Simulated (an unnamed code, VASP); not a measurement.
# One calculation of RuBr, two programs

```
CELL_PARAMETERS angstrom
0.00000 2.78670 2.78670
2.78670 0.00000 2.78670
2.78670 2.78670 0.00000
ATOMIC_POSITIONS crystal
Ru 0.00000 0.00000 0.00000
Br 0.50000 0.50000 0.50000
```

Alike in both runs: functional r2SCAN; k mesh 18 × 18 × 18; occupations gaussian, width 0.1 eV; collinear spin.

The unnamed code relaxed the structure, and its values are those at the end. VASP's run is a single point on that final structure, the one shown.

|  | VASP | unnamed code |
| --- | --- | --- |
| version | VASP 6.6.1 | unnamed code |
| potentials or method | VASP PAW PBE potentials, release 64 (Ru_pv, Br) | scalar-relativistic, plane waves, PAW |
| plane-wave cutoff (eV) | 520 | 500 |
| valence electrons in the cell | 21 | 23 |

The unnamed code gave:

```
gap on the k mesh at the Fermi level (eV)                     : none
pressure (GPa)                                                : 0.0
net moment per atom (μB)                                      : 1.40
size of the moment on the site where the two differ most (μB) : 2.40
```

Q: What did VASP give for the same quantities?

A: gap on the k mesh at the Fermi level (eV): none; pressure (GPa): 0.1; net moment per atom (μB): 1.40; size of the moment on the site where the two differ most (μB): 2.47.

VASP's potentials were made for PBE, not for r2SCAN. Site moments also hang on the region over which each program counts them. A gap of «none» marks a metal or a gap that the smearing closes. With one functional, cell and mesh, what is left measures potentials, basis and numerics. VASP's potentials hold 21 valence electrons a cell and the unnamed code's 23, so a difference there can come from the potentials and not from the codes.

Run times:

- unnamed code: 94 s of wall time on 1 thread of an Arm Neoverse V2, started by `dft run input.yaml --threads 1 --pin off --max-ram 2560MiB --backend cpu --events-out ev --progress --plain --runs-dir out`.

Each time is that of a single run on a shared host, so it is rough. The unnamed code's time covers its whole relaxation, of 2 steps. The unnamed code was a development build. These times show the scale of the cost.
